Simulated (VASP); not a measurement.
# AlSi11HO24 (a cell with a defect) in VASP: a series of runs

The runs below take AlSi11HO24 (a cell with a defect) through single point, with PBE.

All numbers are computed with VASP 6.6.1; they aren't measurements. Logs are shortened: lines on timing, memory, paths and dates and some standing lists are left out, and cuts for length are marked.

## (1) The cell of the first run

The cell holds a defect, 37 atoms: a = 7.454 Å, b = 7.454 Å, c = 10.042 Å, α = 70.32°, β = 70.32°, γ = 71.37°.

## (2) Single point, PBE

File INCAR:

```
ALGO = Normal
EDIFF = 1E-6
ENCUT = 520
GGA = PE
GGA_COMPAT = F
ISIF = 2
ISMEAR = -1
LASPH = T
LCHARG = F
LREAL = Auto
LWAVE = F
NBANDS = 120
NELECT = 193.0
NELM = 120
PREC = Accurate
SIGMA = 0.01
```

File KPOINTS:

```
Automatic mesh
0
Gamma
  1 1 1
  0.25 0.25 0.25
```

File POSCAR:

```
AlSi11HO24
1.0
   -2.5104095100      4.3481568300      5.5092742100
    5.0208190300      0.0000000000      5.5092742100
    5.0208190300      8.6963136500      0.0000000000
Si O Al H
11 24 1 1
Direct
    0.4060180867      0.9074100880      0.0383676071
    0.9004815897      0.4309489812      0.2747575868
   -0.0006341953     -0.0054884706      0.2579974635
    0.5013468219      0.4897640786      0.0049200644
    0.0900354153      0.5647210353      0.4467734886
    0.5943494045      0.0599689678      0.2019950143
    0.4086491537      0.9329618330      0.5382666560
    0.9032211580      0.4342340190      0.7763140064
    0.0069827630      0.0046304481      0.7598389241
    0.0972633336      0.5750317464      0.9406094358
    0.6040158044      0.0650496461      0.7069149166
    0.0603432702      0.4804673829      0.3270406390
    0.5588600139      0.9509551021      0.1005288013
    0.0568336264      0.8045971973      0.3872845903
    0.5663226301      0.2938393642      0.1271164643
    0.1832094030      0.0107689699      0.1123700025
    0.6829591200      0.5264071161      0.3512764983
    0.3024556381      0.4652174541      0.4716255000
    0.8194596994      0.9702433969      0.2129896929
    0.4293117592      0.6719323042      0.0803906237
    0.9400668687      0.1912174396      0.3131806735
    0.4400953342      0.0282835299      0.3613068540
    0.9412081060      0.5163919503      0.0962596481
    0.0637913929      0.4936424891      0.8214404055
    0.5725532684      0.9806914924      0.5876638801
    0.0726373337      0.8118921809      0.8866934757
    0.5697759959      0.2984930929      0.6484846749
    0.1869686729      0.0416845118      0.6157336701
    0.6857189059      0.5326169237      0.8642471171
    0.3189905870      0.4744886029      0.9581583650
    0.8304832270      0.9666218241      0.7193548488
    0.4251969135      0.7036638783      0.5819583614
    0.9403892077      0.1953819248      0.8258787581
    0.4476248152     -0.0101640227      0.8619674032
    0.9213573192      0.5195706374      0.6021335622
    0.4948721211      0.5022446419      0.5112472310
    0.5889480890      0.2579014878      0.8410393220
```

Potentials or basis: VASP PAW PBE potentials, release 64 (Si, O, Al, H).

The run is started by

```bash
$ cat potpaw_PBE.64/Si/POTCAR potpaw_PBE.64/O/POTCAR potpaw_PBE.64/Al/POTCAR potpaw_PBE.64/H/POTCAR > POTCAR
$ mpirun -np 1 vasp_std > vasp.out
```

OUTCAR:

```text
EDIFF = 1E-6
   ENCUT = 520
   GGA = PE
   ISIF = 2
   ISMEAR = -1
   LASPH = T
   LREAL = Auto
   NELECT = 193.0
   NELM = 120
   PREC = Accurate

 ion  position               nearest neighbor table
   1  0.406  0.907  0.038-  34 1.62  16 1.63  13 1.63  20 1.63   4 3.07   3 3.11   6 3.13  11 3.13

   2  0.900  0.431  0.275-  17 1.59  12 1.63  23 1.64  21 1.64   5 3.11  10 3.13   3 3.15  36 3.17

   3  0.999  0.995  0.258-  21 1.62  14 1.62  19 1.63  16 1.63   1 3.11   6 3.11   5 3.11   2 3.15
[... 39 lines left out ...]
  34  0.448  0.990  0.862-   1 1.62  11 1.64
  35  0.921  0.520  0.602-   8 1.62   5 1.65
  36  0.495  0.502  0.511-  32 1.73  18 1.73  17 1.74  27 1.76   7 3.15   5 3.16   2 3.17  11 3.20

  37  0.589  0.258  0.841-

  LATTYP: Found a base centered monoclinic cell.
 ALAT       =    12.1085520629
 B/A-ratio  =     0.7181959996
 C/A-ratio  =     0.8293013073
 COS(beta)  =    -0.4146506542

  Lattice vectors:

 A1 = (   2.5104095100,  -4.3481568300,  -5.5092742100)
 A2 = (  -5.0208190300,   0.0000000000,  -5.5092742100)
 A3 = (   5.0208190300,   8.6963136500,   0.0000000000)

Analysis of symmetry for initial positions (statically):
=====================================================================
 Subroutine PRICEL returns:
 Original cell was already a primitive cell.

 Routine SETGRP: Setting up the symmetry group for a
 base centered monoclinic supercell.

 Subroutine GETGRP returns: Found  1 space group operations
 (whereof  1 operations were pure point group operations)
 out of a pool of  4 trial point group operations.

The static configuration has the point symmetry C_1 .

Analysis of symmetry for dynamics (positions and initial velocities):
=====================================================================
 Subroutine PRICEL returns:
 Original cell was already a primitive cell.

 Routine SETGRP: Setting up the symmetry group for a
 base centered monoclinic supercell.

 Subroutine GETGRP returns: Found  1 space group operations
 (whereof  1 operations were pure point group operations)
 out of a pool of  4 trial point group operations.

The dynamic configuration has the point symmetry C_1 .

 Subroutine INISYM returns: Found  1 space group operations
 (whereof  1 operations are pure point group operations),
[... 142 lines left out ...]
   EDIFF  = 0.1E-05   stopping-criterion for ELM
   LREAL  =      T    real-space projection
   EDIFFG = 0.1E-04   stopping-criterion for IOM
   NSW    =      0    number of steps for IOM
   IBRION =     -1    ionic relax: 0-MD 1-quasi-New 2-CG
   NFREE  =      0    steps in history (QN), initial steepest desc. (CG)
   ISIF   =      2    stress and relaxation
   ISYM   =      2    0-nonsym 1-usesym 2-fastsym
   POTIM  = 0.5000    time-step for ionic-motion
   TEBEG  =    0.0;   TEEND  =   0.0 temperature during run
   PSTRESS=    0.0 pullay stress
   NELECT =     193.0000    total number of electrons
   NUPDOWN=      -1.0000    fix difference up-down
   EMIN   =  10.00;   EMAX   =-10.00  energy-range for DOS
   EFERMI =   0.00;   METHOD = LEGACY
   ISMEAR =    -1;   SIGMA  =   0.01  broadening in eV -4-tet -1-fermi 0-gaus
   EFERMI_NEDOS =   21; number of points for ismear=-14 and -15
   IALGO  =     38    algorithm
   IMIX   =      4    mixing-type and parameters
     AMIX     =   0.40;   BMIX     =  1.00
     AMIX_MAG =   1.60;   BMIX_MAG =  1.00
  volume/ion in A,a.u.               =      13.00        87.75
  Fermi-wavevector in a.u.,A,eV,Ry     =   1.207395  2.281645 19.834596  1.457802
  Thomas-Fermi vector in A             =   2.343034
   LORBIT       =      0    0 simple, 1 ext, 2 COOP (PROOUT), +10 PAW based schemes
   GGA     = PE    functional components
   LHFCALC =     F    Hartree Fock is set to
   AEXX    =    0.0000 exact exchange contribution
   IVDW    =     0    specifies the selected vdW correction
   LEPSILON=     F    determine dielectric tensor
   LRPA    =     F    only Hartree local field effects (RPA)
 non-spin polarized calculation
  energy-cutoff  :      520.00
  volume of cell :      481.10
 maximum number of plane-waves:     12934
 NGX is ok and might be reduce to    56

 number of electron     192.9999987 magnetization

 Free energy of the ion-electron system (eV)
  ---------------------------------------------------
  ext. energy  EPLUGINS =         0.00000000
  ---------------------------------------------------
  free energy    TOTEN  =      -279.61132112 eV

  energy without entropy =     -279.59745818  energy(sigma->0) =     -279.60438965

 E-fermi :   3.6363     XC(G=0):  -9.0089

 val. band max:        3.6362884238   @ k =   0.2500   0.2500   0.2500
 cond. band min:       7.0130323466   @ k =   0.2500   0.2500   0.2500
 fundamental gap:      3.3767439228
 Fermi energy:         3.6362884238

 k-point     1 :       0.2500    0.2500    0.2500
  band No.  band energies     occupation
      1     -18.6067      2.00000
      2     -18.2795      2.00000
      3     -18.0594      2.00000
      4     -17.9923      2.00000
      5     -17.9367      2.00000
      6     -17.8267      2.00000
[... 100 lines left out ...]
    107       9.8193      0.00000
    108       9.9193      0.00000
 [bands above 108 left out]

------------------------ aborting loop because EDIFF is reached ----------------------------------------

  FORCE on cell =-STRESS in cart. coord.  units (eV):
  Direction    XX          YY          ZZ          XY          YZ          ZX
  --------------------------------------------------------------------------------------
  -------------------------------------------------------------------------------------
  Total       11.9390952     10.8875319     11.6598550     -2.4832357      0.2996058     -0.3307655
  in kB       39.7601350     36.2581697     38.8301961     -8.2697881      0.9977614     -1.1015308
  external PRESSURE =      38.2828336 kB  Pullay stress =       0.0000000 kB

 VOLUME and BASIS-vectors are now :
 -----------------------------------------------------------------------------
  energy-cutoff  :      520.00
  volume of cell :      481.10
      direct lattice vectors                 reciprocal lattice vectors
    -2.510409510  4.348156830  5.509274210    -0.099585346  0.057495626  0.090756056
     5.020819030  0.000000000  5.509274210     0.099585346 -0.057495626  0.090756056
     5.020819030  8.696313650  0.000000000     0.049792673  0.086243439 -0.045378028

 POSITION                                       TOTAL-FORCE (eV/Angst)
 -----------------------------------------------------------------------------------
      3.72931      2.09909      7.23604         0.005811     -0.001919     -0.005044
      1.28265      6.30481      7.33522        -0.026307     -0.015272      0.005595
      3.77980      6.58903     10.98482         0.008808      0.000859     -0.002981
      1.22513      2.22272      5.46030        -0.014587      0.005513     -0.021973
      4.85251      4.27677      3.60723         0.010464     -0.021403     -0.004608
     -0.17679      4.34094      3.60482        -0.012031     -0.002755      0.004023
[... 29 lines left out ...]
      3.84623      6.59775      5.49339         0.002068      0.019344     -0.000935
      4.03908      9.87478      4.66553        -0.009794     -0.007267     -0.017969
 -----------------------------------------------------------------------------------
    total drift:                               -0.016026      0.004861      0.006622

  FREE ENERGIE OF THE ION-ELECTRON SYSTEM (eV)
  ---------------------------------------------------
  free  energy   TOTEN  =      -279.6113211244 eV

  energy  without entropy=     -279.5974581808  energy(sigma->0) =     -279.60438965
```

Wall time 2.4 min (1 thread of Intel Xeon (Emerald Rapids), shared host); peak memory 0.56 GiB.

What came out:

```
Free energy   : -279.6113 eV
Largest force : 0.067 eV/Å
```

Forces in eV/Å, atoms in the order of the input:
```
Si   0.006 -0.002 -0.005
Si  -0.026 -0.015  0.006
Si   0.009  0.001 -0.003
Si  -0.015  0.006 -0.022
Si   0.010 -0.021 -0.005
Si  -0.012 -0.003  0.004
Si   0.019 -0.031  0.026
Si   0.013 -0.009  0.001
Si   0.011  0.024 -0.001
Si  -0.024 -0.001  0.001
Si  -0.045 -0.006 -0.038
O    0.008 -0.005 -0.002
O    0.014 -0.015  0.011
O   -0.015 -0.002 -0.012
O   -0.008 -0.005 -0.011
O   -0.004  0.012  0.001
O    0.046  0.013 -0.030
O   -0.012  0.054  0.038
O    0.011  0.002  0.008
O   -0.001 -0.008  0.002
O    0.004 -0.011  0.007
O   -0.006  0.018 -0.009
O    0.008  0.021 -0.013
O    0.007 -0.002 -0.011
O    0.007  0.004 -0.005
O   -0.003 -0.012  0.000
O    0.033 -0.032  0.028
O   -0.009  0.007 -0.001
O   -0.001  0.015  0.020
O    0.021  0.008  0.002
O    0.033 -0.002  0.004
O   -0.042 -0.005 -0.031
O   -0.009 -0.006  0.003
O   -0.006  0.009  0.044
O   -0.015 -0.010  0.013
Al   0.002  0.019 -0.001
H   -0.010 -0.007 -0.018
```

Caveat: the k points lie up to 0.92 Å⁻¹ apart, too coarse for converged energies and pressures of a metal; the cell carries a net charge on a neutralising background, which shifts energy and pressure; the cell is charged against a uniform background, so pressure and absolute levels hang on convention; an odd number of electrons without spin polarisation forces a metal; a magnetic or distorted state may lie lower.

## (3) Single point, PBE

File INCAR:

```
SYSTEM = AlSi11HO24
  ALGO = Normal
  EDIFF = 1E-6
  ENCUT = 520
  GGA = PE
  GGA_COMPAT = .False.
  ISIF = 2
  ISMEAR = -1
  LASPH = .True.
  LCHARG = .False.
  LREAL = Auto
  LWAVE = .False.
  NBANDS = 120
  NELM = 120
  PREC = Accurate
  SIGMA = 0.01
```

KPOINTS is that of step 2.

File POSCAR:

```
AlSi11HO24
1.0
   -2.5104095100      4.3481568300      5.5092742100
    5.0208190300      0.0000000000      5.5092742100
    5.0208190300      8.6963136500      0.0000000000
Si O Al H
11 24 1 1
Direct
    0.4023552521      0.9070947539      0.0445330754
    0.9193186071      0.4177936365      0.2803534150
   -0.0014822153     -0.0123831133      0.2653569476
    0.5068774831      0.4902245877      0.0031133828
    0.1001144608      0.5561432975      0.4506817101
    0.5939099829      0.0598333604      0.2039955892
    0.4051576004      0.9449303591      0.5370513996
    0.9099714685      0.4240843667      0.7793750548
    0.0043377560      0.0000122073      0.7639087539
    0.1070141740      0.5640692833      0.9408460058
    0.5966851604      0.0661932297      0.7130391702
    0.0821912196      0.4647561191      0.3306121149
    0.5598523942      0.9478799921      0.1032349006
    0.0580314981      0.7956813808      0.3923980120
    0.5668472873      0.2926227542      0.1242955555
    0.1801701075      0.0072016238      0.1180711185
    0.7028231798      0.5157497022      0.3593643029
    0.3129187755      0.4673485942      0.4784675865
    0.8156435568      0.9686616061      0.2209699683
    0.4259848216      0.6730823050      0.0767104783
    0.9450420312      0.1804992690      0.3237291185
    0.4333044200      0.0329428861      0.3610864320
    0.9643828226      0.5002885979      0.1012750405
    0.0737553857      0.4776068965      0.8244257387
    0.5586673097      1.0183091655      0.5821289204
    0.0699854791      0.8020893567      0.8862217457
    0.5498538318      0.3154496081      0.6762736541
    0.1815979652      0.0400379014      0.6188783247
    0.6923920956      0.5285076567      0.8630694626
    0.3406126581      0.4688936012      0.9382784754
    0.8224414579      0.9778019957      0.7184520521
    0.4450568878      0.7113226242      0.5842862591
    0.9301101612      0.1870680329      0.8342581011
    0.4428200058      0.0043223329      0.8679979868
    0.9314955059      0.5039809533      0.6048714096
    0.5034074195      0.5179783453      0.5072753263
    0.4802806683      0.3684700395      0.7632332187
```

Potentials or basis: VASP PAW PBE potentials, release 64 (Si, O, Al, H).

The run is started by

```bash
$ cat potpaw_PBE.64/Si/POTCAR potpaw_PBE.64/O/POTCAR potpaw_PBE.64/Al/POTCAR potpaw_PBE.64/H/POTCAR > POTCAR
$ mpirun -np 1 vasp_std > vasp.out
```

It took 3.1 min on 1 thread of Intel Xeon (Emerald Rapids), shared host; peak memory 0.55 GiB.

Results (log left out):

- Free energy: -286.3778 eV
- Pressure: 1.0 GPa
- Largest force: 0.065 eV/Å
- Band gap on the k mesh: 5.64 eV

Forces in eV/Å, atoms in the order of the input:
```
Si  -0.008 -0.019 -0.001
Si  -0.029 -0.018  0.005
Si   0.008  0.000 -0.001
Si   0.016  0.023  0.006
Si   0.010 -0.017 -0.011
Si  -0.010 -0.008  0.004
Si   0.039 -0.026  0.041
Si   0.013 -0.002  0.007
Si   0.000  0.001 -0.017
Si  -0.003 -0.008  0.000
Si  -0.006 -0.030  0.032
O    0.009 -0.005 -0.002
O    0.008 -0.001  0.005
O   -0.020  0.000 -0.013
O   -0.011 -0.010 -0.013
O    0.008  0.014 -0.008
O    0.044  0.008 -0.028
O   -0.011  0.042  0.035
O    0.013  0.006  0.008
O    0.000 -0.014  0.007
O    0.004 -0.014  0.012
O   -0.010  0.014 -0.002
O    0.000  0.022 -0.004
O    0.006 -0.002 -0.005
O    0.003 -0.016 -0.023
O   -0.007 -0.003 -0.004
O   -0.036 -0.049 -0.010
O   -0.005  0.014  0.004
O   -0.006  0.007 -0.006
O   -0.004 -0.008  0.002
O    0.003  0.017  0.012
O   -0.048  0.013 -0.039
O    0.004 -0.007  0.004
O    0.005  0.018  0.002
O   -0.010 -0.004  0.014
Al  -0.021  0.022 -0.009
H    0.052  0.040 -0.003
```

Stress tensor (GPa, compression positive):
```
 1.02 -0.53 -0.22
-0.53  0.87  0.29
-0.22  0.29  0.99
```

Levels at points of the mesh, in eV from the valence-band top:
| k point | band 93 | band 94 | band 95 | band 96 | band 97 | band 98 | band 99 | band 100 |
| --- | --- | --- | --- | --- | --- | --- | --- | --- |
| (0.25, 0.25, 0.25) | -0.51 | -0.33 | -0.25 | 0.00 | 5.64 | 7.38 | 7.80 | 7.90 |

Caveat: the k points lie up to 0.92 Å⁻¹ apart.

(Part 1 of 2 ends here.)
